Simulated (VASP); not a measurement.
# Ta2F (P4/mmm) in VASP: notebook

The runs below take Ta2F through single point, with PBE.

All numbers are computed with VASP 6.6.1; they aren't measurements. Logs are shortened: lines on timing, memory, paths and dates and some standing lists are left out, and cuts for length are marked.

### Step 1. The cell of the first run

It takes space group P4/mmm (No. 123, tetragonal). The conventional cell has a = 3.835 Å, b = 3.835 Å, c = 4.115 Å, α = 90.00°, β = 90.00°, γ = 90.00°. Within 3.6 Å of Ta (site symmetry 4/mmm) lie 4 Ta at 2.71 Å and 8 F at 3.40 Å. Ta (site symmetry 4/mmm) has 2 F at 2.06 Å and 4 Ta at 2.71 Å within 2.8 Å. F (site symmetry 4/mmm) has 2 Ta at 2.06 Å within 2.7 Å.

The cell was generated, and may not be a known phase.

### Step 2. Single point, PBE

Contents of INCAR:

```
PREC     = Accurate       # precision mode
ENCUT    = 600            # plane-wave cutoff, eV
EDIFF    = 1E-6           # SCF threshold, eV
ISMEAR   = 0              # smearing method
SIGMA    = 0.2            # smearing width, eV
LREAL    = F              # projectors in reciprocal space
LASPH    = T              # aspherical terms in the spheres
NELM     = 120            # most SCF steps
ALGO     = Normal         # electronic algorithm
ISIF     = 2              # what is computed and relaxed
LWAVE    = F              # write WAVECAR
LCHARG   = F              # write CHGCAR
GGA      = PE             # functional
NBANDS   = 22             # bands
GGA_COMPAT= F
```

Contents of KPOINTS:

```
Automatic mesh
0
Gamma
  5 5 7
```

Contents of POSCAR:

```
Ta2F
1.0
    3.8354550951      0.0000000000      0.0000000000
    0.0000000000      3.8354550951      0.0000000000
    0.0000000000      0.0000000000      4.1152087350
Ta F
2 1
Direct
    0.5000000000      0.5000000000      0.5000000000
    0.0000000000      0.0000000000      0.5000000000
    0.0000000000      0.0000000000      0.0000000000
```

Potentials or basis: VASP PAW PBE potentials, release 64 (Ta_pv, F).

The run is started by

```
$ cat potpaw_PBE.64/Ta_pv/POTCAR potpaw_PBE.64/F/POTCAR > POTCAR
$ mpirun -np 1 vasp_std > vasp.out
```

OUTCAR:

```text
PREC = Accurate
   ENCUT = 600
   EDIFF = 1E-6
   ISMEAR = 0
   LREAL = F
   LASPH = T
   NELM = 120
   ISIF = 2
   GGA = PE

 ion  position               nearest neighbor table
   1  0.500  0.500  0.500-   2 2.71   2 2.71   2 2.71   2 2.71
   2  0.000  0.000  0.500-   3 2.06   3 2.06   1 2.71   1 2.71   1 2.71   1 2.71
   3  0.000  0.000  0.000-   2 2.06   2 2.06

  LATTYP: Found a simple tetragonal cell.
 ALAT       =     3.8354550951
 C/A-ratio  =     1.0729388385

  Lattice vectors:

 A1 = (   3.8354550951,   0.0000000000,   0.0000000000)
 A2 = (   0.0000000000,   3.8354550951,   0.0000000000)
 A3 = (   0.0000000000,   0.0000000000,   4.1152087350)

Analysis of symmetry for initial positions (statically):
=====================================================================
 Subroutine PRICEL returns:
 Original cell was already a primitive cell.

 Routine SETGRP: Setting up the symmetry group for a
 simple tetragonal supercell.

 Subroutine GETGRP returns: Found 16 space group operations
 (whereof 16 operations were pure point group operations)
 out of a pool of 16 trial point group operations.

The static configuration has the point symmetry D_4h.

Analysis of symmetry for dynamics (positions and initial velocities):
=====================================================================
 Subroutine PRICEL returns:
 Original cell was already a primitive cell.

 Routine SETGRP: Setting up the symmetry group for a
 simple tetragonal supercell.

 Subroutine GETGRP returns: Found 16 space group operations
 (whereof 16 operations were pure point group operations)
 out of a pool of 16 trial point group operations.

The dynamic configuration has the point symmetry D_4h.

 Subroutine INISYM returns: Found 16 space group operations
 (whereof 16 operations are pure point group operations),
 and found     1 'primitive' translations

----------------------------------------------------------------------------------------

                                     Primitive cell

  volume of cell :      60.5377

  direct lattice vectors                    reciprocal lattice vectors
     3.835455095  0.000000000  0.000000000     0.260725253  0.000000000  0.000000000
     0.000000000  3.835455095  0.000000000     0.000000000  0.260725253  0.000000000
     0.000000000  0.000000000  4.115208735     0.000000000  0.000000000  0.243001039

  length of vectors
     3.835455095  3.835455095  4.115208735     0.260725253  0.260725253  0.243001039

  position of ions in fractional coordinates (direct lattice)
     0.500000000  0.500000000  0.500000000
     0.000000000  0.000000000  0.500000000
     0.000000000  0.000000000  0.000000000

  ion indices of the primitive-cell ions
   primitive index   ion index
                 1           1
                 2           2
                 3           3

----------------------------------------------------------------------------------------

 KPOINTS: Automatic mesh

Automatic generation of k-mesh.
 Grid dimensions read from file:
 generate k-points for:    5    5    7

 Generating k-lattice:

  Cartesian coordinates                     Fractional coordinates (reciprocal lattice)
     0.052145051  0.000000000  0.000000000     0.200000000  0.000000000  0.000000000
     0.000000000  0.052145051  0.000000000     0.000000000  0.200000000  0.000000000
     0.000000000  0.000000000  0.034714434     0.000000000  0.000000000  0.142857143

  Length of vectors
     0.052145051  0.052145051  0.034714434

  Shift w.r.t. Gamma in fractional coordinates (k-lattice)
     0.000000000  0.000000000  0.000000000

 Subroutine IBZKPT returns following result:
 ===========================================

 Found     24 irreducible k-points:

 Following reciprocal coordinates:
            Coordinates               Weight
  0.000000  0.000000  0.000000      1.000000
  0.200000  0.000000  0.000000      4.000000
  0.400000  0.000000  0.000000      4.000000
  0.200000  0.200000  0.000000      4.000000
  0.400000  0.200000  0.000000      8.000000
  0.400000  0.400000  0.000000      4.000000
[... 16 lines left out ...]
  0.400000  0.200000  0.428571     16.000000
  0.400000  0.400000  0.428571      8.000000
   k-points           NKPTS =     24   k-points in BZ     NKDIM =     24   number of bands    NBANDS=     22
   number of dos      NEDOS =    301   number of ions     NIONS =      3
   total plane-waves  NPLWV =  36864
   dimension x,y,z NGX =    32 NGY =   32 NGZ =   36
   dimension x,y,z NGXF=    64 NGYF=   64 NGZF=   72
   ions per type =               2   1
   NGX,Y,Z   is equivalent  to a cutoff of  13.87, 13.87, 14.54 a.u.
   NGXF,Y,Z  is equivalent  to a cutoff of  27.74, 27.74, 29.09 a.u.
 SYSTEM =  unknown system
   PREC   = accura    normal or accurate (medium, high low for compatibility)
   ISTART =      0    job   : 0-new  1-cont  2-samecut
   ICHARG =      2    charge: 1-file 2-atom 10-const
   ISPIN  =      1    spin polarized calculation?
   LNONCOLLINEAR =      F non collinear calculations
   LSORBIT =      F    spin-orbit coupling
   LASPH  =      T    aspherical Exc in radial PAW
   ENCUT  =  600.0 eV  44.10 Ry    6.64 a.u.   7.66  7.66  8.22*2*pi/ulx,y,z
   NELM   =    120;   NELMIN=  2; NELMDL= -5     # of ELM steps
   EDIFF  = 0.1E-05   stopping-criterion for ELM
   LREAL  =      F    real-space projection
   EDIFFG = 0.1E-04   stopping-criterion for IOM
   NSW    =      0    number of steps for IOM
   IBRION =     -1    ionic relax: 0-MD 1-quasi-New 2-CG
   NFREE  =      0    steps in history (QN), initial steepest desc. (CG)
   ISIF   =      2    stress and relaxation
   ISYM   =      2    0-nonsym 1-usesym 2-fastsym
   POTIM  = 0.5000    time-step for ionic-motion
   TEBEG  =    0.0;   TEEND  =   0.0 temperature during run
   PSTRESS=    0.0 pullay stress
   NELECT =      29.0000    total number of electrons
   NUPDOWN=      -1.0000    fix difference up-down
   EMIN   =  10.00;   EMAX   =-10.00  energy-range for DOS
   EFERMI =   0.00;   METHOD = LEGACY
   ISMEAR =     0;   SIGMA  =   0.20  broadening in eV -4-tet -1-fermi 0-gaus
   EFERMI_NEDOS =   21; number of points for ismear=-14 and -15
   IALGO  =     38    algorithm
   IMIX   =      4    mixing-type and parameters
     AMIX     =   0.40;   BMIX     =  1.00
     AMIX_MAG =   1.60;   BMIX_MAG =  1.00
  volume/ion in A,a.u.               =      20.18       136.18
  Fermi-wavevector in a.u.,A,eV,Ry     =   1.280950  2.420645 22.324897  1.640834
  Thomas-Fermi vector in A             =   2.413348
   LORBIT       =      0    0 simple, 1 ext, 2 COOP (PROOUT), +10 PAW based schemes
   GGA     = PE    functional components
   LHFCALC =     F    Hartree Fock is set to
   AEXX    =    0.0000 exact exchange contribution
   IVDW    =     0    specifies the selected vdW correction
   LEPSILON=     F    determine dielectric tensor
   LRPA    =     F    only Hartree local field effects (RPA)
 non-spin polarized calculation
 Gauss-broadening in eV      SIGMA  =   0.20
  energy-cutoff  :      600.00
  volume of cell :       60.54
 maximum number of plane-waves:      2037
 NGX is ok and might be reduce to    32

 number of electron      28.9999995 magnetization

 Free energy of the ion-electron system (eV)
  ---------------------------------------------------
  ext. energy  EPLUGINS =         0.00000000
  ---------------------------------------------------
  free energy    TOTEN  =       -24.32036221 eV

  energy without entropy =      -24.19530978  energy(sigma->0) =      -24.25783599

 E-fermi :   3.1203     XC(G=0): -10.4356

 val. band max:        3.1104088396   @ k =   0.2000   0.2000   0.2857
 cond. band min:       3.1497797867   @ k =   0.4000   0.2000   0.2857
 fundamental gap:      0.0393709471
 Fermi energy:         3.1203411428

 k-point     1 :       0.0000    0.0000    0.0000
  band No.  band energies     occupation
      1     -31.7916      2.00000
      2     -31.7886      2.00000
      3     -31.7886      2.00000
      4     -31.2235      2.00000
      5     -30.6748      2.00000
      6     -30.6748      2.00000
[... 14 lines left out ...]
     21       9.2228      0.00000
     22      10.6395      0.00000

 k-point     2 :       0.2000    0.0000    0.0000
  band No.  band energies     occupation
      1     -31.7791      2.00000
      2     -31.7066      2.00000
      3     -31.6949      2.00000
      4     -31.2350      2.00000
      5     -30.7968      2.00000
      6     -30.7832      2.00000
[... 14 lines left out ...]
     21       8.1843      0.00000
     22       8.4643      0.00000

 k-point     3 :       0.4000    0.0000    0.0000
  band No.  band energies     occupation
      1     -31.7577      2.00000
      2     -31.4898      2.00000
      3     -31.4579      2.00000
      4     -31.2548      2.00000
      5     -31.0775      2.00000
      6     -31.0437      2.00000
[... 14 lines left out ...]
     21       5.8672      0.00000
     22       6.9852      0.00000

 k-point     4 :       0.2000    0.2000    0.0000
  band No.  band energies     occupation
      1     -31.8472      2.00000
      2     -31.7702      2.00000
      3     -31.4324      2.00000
      4     -31.2424      2.00000
      5     -31.0952      2.00000
      6     -30.6367      2.00000
[... 14 lines left out ...]
     21       7.6312      0.00000
     22       9.2776      0.00000

 k-point     5 :       0.4000    0.2000    0.0000
  band No.  band energies     occupation
      1     -31.7917      2.00000
      2     -31.7553      2.00000
      3     -31.5482      2.00000
      4     -31.2549      2.00000
      5     -30.9953      2.00000
      6     -30.7249      2.00000
[... 417 lines left out ...]
 k-point    22 :       0.2000    0.2000    0.4286
  band No.  band energies     occupation
      1     -31.9223      2.00000
      2     -31.8448      2.00000
      3     -31.4301      2.00000
      4     -31.2575      2.00000
      5     -31.0939      2.00000
      6     -30.6356      2.00000
[... 14 lines left out ...]
     21       7.6534      0.00000
     22      10.0472      0.00000

 k-point    23 :       0.4000    0.2000    0.4286
  band No.  band energies     occupation
      1     -31.9091      2.00000
      2     -31.7892      2.00000
      3     -31.5457      2.00000
      4     -31.2679      2.00000
      5     -30.9940      2.00000
      6     -30.7237      2.00000
[... 14 lines left out ...]
     21       7.5170      0.00000
     22       8.1619      0.00000

 k-point    24 :       0.4000    0.4000    0.4286
  band No.  band energies     occupation
      1     -31.9380      2.00000
      2     -31.9052      2.00000
      3     -31.8445      2.00000
      4     -31.2676      2.00000
      5     -30.6830      2.00000
      6     -30.5728      2.00000
[... 14 lines left out ...]
     21       7.7076      0.00000
     22       7.7704      0.00000

------------------------ aborting loop because EDIFF is reached ----------------------------------------

  FORCE on cell =-STRESS in cart. coord.  units (eV):
  Direction    XX          YY          ZZ          XY          YZ          ZX
  --------------------------------------------------------------------------------------
  -------------------------------------------------------------------------------------
  Total       -0.0135936     -0.0135936     -0.0118805      0.0000000     -0.0000000     -0.0000000
  in kB       -0.3597655     -0.3597655     -0.3144261      0.0000000     -0.0000000     -0.0000000
  external PRESSURE =      -0.3446524 kB  Pullay stress =       0.0000000 kB

 VOLUME and BASIS-vectors are now :
 -----------------------------------------------------------------------------
  energy-cutoff  :      600.00
  volume of cell :       60.54
      direct lattice vectors                 reciprocal lattice vectors
     3.835455095  0.000000000  0.000000000     0.260725253  0.000000000  0.000000000
     0.000000000  3.835455095  0.000000000     0.000000000  0.260725253  0.000000000
     0.000000000  0.000000000  4.115208735     0.000000000  0.000000000  0.243001039

 POSITION                                       TOTAL-FORCE (eV/Angst)
 -----------------------------------------------------------------------------------
      1.91773      1.91773      2.05760         0.000000      0.000000      0.000000
      0.00000      0.00000      2.05760         0.000000      0.000000      0.000000
      0.00000      0.00000      0.00000         0.000000      0.000000      0.000000
 -----------------------------------------------------------------------------------
    total drift:                                0.000000      0.000000     -0.000000

  FREE ENERGIE OF THE ION-ELECTRON SYSTEM (eV)
  ---------------------------------------------------
  free  energy   TOTEN  =       -24.3203622080 eV

  energy  without entropy=      -24.1953097762  energy(sigma->0) =      -24.25783599
```

Run time: 20 s. Hardware: 1 thread of Intel Xeon 8481C, shared host; peak memory 0.2 GiB.

What came out:

| Quantity | Value |
| --- | --- |
| Free energy | -24.3204 eV |
| Pressure | 0.0 GPa |
| Band gap on the k mesh | zero (an odd number of electrons rules out a gap without spin polarisation) |

Caveat: spin-orbit coupling is left out, which moves the levels of the heavy elements.

### Step 3. Single point, PBE

This run uses another cell than the first one, of 16.76 Å³/atom.

Contents of INCAR:

```
SYSTEM = Ta2F
PREC = Accurate
ENCUT = 600
EDIFF = 1E-6
ISMEAR = 0
SIGMA = 0.2
LREAL = .FALSE.
LASPH = .TRUE.
NELM = 120
ALGO = Normal
ISIF = 2
LWAVE = .FALSE.
LCHARG = .TRUE.
GGA = PE
LELF = .TRUE.
LVHAR = .TRUE.
NBANDS = 22
GGA_COMPAT = .FALSE.
```

Contents of KPOINTS:

```
regular mesh
0
G
  5 5 7
  0 0 0
```

Contents of POSCAR:

```
Ta2F
1.0
    4.2768946710      0.0000000000      0.0000000000
    0.0000000000      4.2768946710      0.0000000000
    0.0000000000      0.0000000000      2.7488351984
Ta F
2 1
Direct
    0.0000000000      0.5000000000      0.0000000000
    0.5000000000      0.0000000000      0.0000000000
    0.0000000000      0.0000000000      0.0000000000
```

Potentials or basis: VASP PAW PBE potentials, release 64 (Ta_pv, F).

The run is started by

```
$ cat potpaw_PBE.64/Ta_pv/POTCAR potpaw_PBE.64/F/POTCAR > POTCAR
$ mpirun -np 1 vasp_std > vasp.out
```

OUTCAR:

```text
SYSTEM = Ta2F
   PREC = Accurate
   ENCUT = 600
   EDIFF = 1E-6
   ISMEAR = 0
   LREAL = .FALSE.
   LASPH = .TRUE.
   NELM = 120
   ISIF = 2
   GGA = PE

 ion  position               nearest neighbor table
   1  0.000  0.500  0.000-   3 2.14   3 2.14   2 3.02   2 3.02   2 3.02   2 3.02
   2  0.500  0.000  0.000-   3 2.14   3 2.14   1 3.02   1 3.02   1 3.02   1 3.02
   3  0.000  0.000  0.000-   1 2.14   2 2.14   1 2.14   2 2.14

  LATTYP: Found a simple tetragonal cell.
 ALAT       =     4.2768946710
 C/A-ratio  =     0.6427175345

  Lattice vectors:

 A1 = (   4.2768946710,   0.0000000000,   0.0000000000)
 A2 = (   0.0000000000,   4.2768946710,   0.0000000000)
 A3 = (   0.0000000000,   0.0000000000,   2.7488351984)

Analysis of symmetry for initial positions (statically):
=====================================================================
 Subroutine PRICEL returns:
 Original cell was already a primitive cell.

 Routine SETGRP: Setting up the symmetry group for a
 simple tetragonal supercell.

 Subroutine GETGRP returns: Found 16 space group operations
 (whereof 16 operations were pure point group operations)
[... 163 lines left out ...]

  energy without entropy =      -25.09942060  energy(sigma->0) =      -25.11277813

 E-fermi :   5.1543     XC(G=0): -11.5856

 val. band max:        5.1369490810   @ k =   0.4000   0.0000   0.2857
 cond. band min:       5.2947148563   @ k =   0.2000   0.0000   0.4286
 fundamental gap:      0.1577657752
 Fermi energy:         5.1542548540

 k-point     1 :       0.0000    0.0000    0.0000
  band No.  band energies     occupation
      1     -30.2704      2.00000
      2     -30.2704      2.00000
      3     -29.5301      2.00000
      4     -29.5301      2.00000
      5     -29.1745      2.00000
      6     -29.0994      2.00000
[... 589 lines left out ...]
     21      10.4300      0.00000
     22      11.5936      0.00000

------------------------ aborting loop because EDIFF is reached ----------------------------------------

  FORCE on cell =-STRESS in cart. coord.  units (eV):
  Direction    XX          YY          ZZ          XY          YZ          ZX
  --------------------------------------------------------------------------------------
  -------------------------------------------------------------------------------------
  Total        0.2768077      0.2768077     -0.0673332      0.0000000      0.0000000      0.0000000
  in kB        8.8202926      8.8202926     -2.1455264      0.0000000      0.0000000      0.0000000
  external PRESSURE =       5.1650196 kB  Pullay stress =       0.0000000 kB

 VOLUME and BASIS-vectors are now :
 -----------------------------------------------------------------------------
  energy-cutoff  :      600.00
  volume of cell :       50.28
      direct lattice vectors                 reciprocal lattice vectors
     4.276894671  0.000000000  0.000000000     0.233814503  0.000000000  0.000000000
     0.000000000  4.276894671  0.000000000     0.000000000  0.233814503  0.000000000
     0.000000000  0.000000000  2.748835198     0.000000000  0.000000000  0.363790452

 POSITION                                       TOTAL-FORCE (eV/Angst)
 -----------------------------------------------------------------------------------
      0.00000      2.13845      0.00000         0.000000      0.000000      0.000000
      2.13845      0.00000      0.00000         0.000000      0.000000      0.000000
      0.00000      0.00000      0.00000         0.000000      0.000000      0.000000
 -----------------------------------------------------------------------------------
    total drift:                                0.000000      0.000000     -0.000000

  FREE ENERGIE OF THE ION-ELECTRON SYSTEM (eV)
  ---------------------------------------------------
  free  energy   TOTEN  =       -25.1261356581 eV

  energy  without entropy=      -25.0994205986  energy(sigma->0) =      -25.11277813
```

Wall time 15 s (1 thread of Intel Xeon 8481C, shared host); peak memory 0.19 GiB.

Results:

```
Free energy            : -25.1261 eV
Pressure               : 0.5 GPa
Band gap on the k mesh : zero (an odd number of electrons rules out a gap without spin polarisation)
```

Stress tensor (GPa, compression positive):
```
 0.88  0.00  0.00
 0.00  0.88  0.00
 0.00  0.00 -0.21
```

Levels at points of the mesh, in eV from the Fermi level:
| k point | band 12 | band 13 | band 14 | band 15 | band 16 | band 17 |
| --- | --- | --- | --- | --- | --- | --- |
| (0.00, 0.00, 0.00) | -3.07 | -2.85 | -2.76 | 0.96 | 2.55 | 2.55 |

Caveat: spin-orbit coupling is left out, which moves the levels of the heavy elements.

The gap in the log of VASP goes by the Fermi energy; the results here count the filled bands.